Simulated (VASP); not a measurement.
Wanted: the native input for a VASP 6.6.1 run.

* Task: single point
* Functional: PBE
* Potentials or basis: VASP PAW PBE potentials, release 64 (Be, S)
* Cutoff: 600 eV
* k mesh: 4 × 4 × 4
* Occupations: gaussian, width 0.2 eV
* Spin: no spin polarisation
* Dipole correction: no
* Further INCAR settings: ALGO = Normal; EDIFF = 1e-06; NBANDS = 23

The structure of BeS2 lies in POSCAR:

```
BeS2
1.0
   -2.3296284683      2.3296284683      3.8369746427
    2.3296284683     -2.3296284683      3.8369746427
    2.3296284683      2.3296284683     -3.8369746427
Be S
2 4
Direct
    0.0566556396      0.0566556396      0.0000000000
    0.8066556396      0.3066556396      0.5000000000
    0.7670708727      0.7670708727      0.0000000000
    0.5170708727      0.0170708727      0.5000000000
    0.3467106077      0.3467106077      0.0000000000
    0.0967106077      0.5967106077      0.5000000000
```

The cell was generated, and may not be a known phase.

The input as run:

INCAR

```
SYSTEM = BeS2
  PREC = Accurate
  ENCUT = 600
  EDIFF = 1E-6
  ISMEAR = 0
  SIGMA = 0.2
  LREAL = .FALSE.
  LASPH = .TRUE.
  NELM = 120
  ALGO = Normal
  ISIF = 2
  LWAVE = .FALSE.
  LCHARG = .TRUE.
  GGA = PE
  LELF = .TRUE.
  LVHAR = .TRUE.
  NBANDS = 23
  GGA_COMPAT = .FALSE.
```

KPOINTS

```
regular mesh
0
G
  4 4 4
  0 0 0
```

Potentials or basis: VASP PAW PBE potentials, release 64 (Be, S).

The run is started by

```sh
$ cat potpaw_PBE.64/Be/POTCAR potpaw_PBE.64/S/POTCAR > POTCAR
$ mpirun -np 1 vasp_std > vasp.out
```

It gave:

```
Pressure               : 0.4 GPa
Largest force          : 0.079 eV/Å
Band gap on the k mesh : zero (bands 14 and 15 overlap by 0.68 eV)
```

Caveat: the k points lie up to 0.39 Å⁻¹ apart, too coarse for converged energies and pressures of a metal; semilocal functionals underestimate gaps, and a narrow one can read as zero.

Wall time 26 s on 1 thread of Intel(R) Xeon(R) Processor (Emerald Rapids) (shared host), peak memory 0.24 GiB.
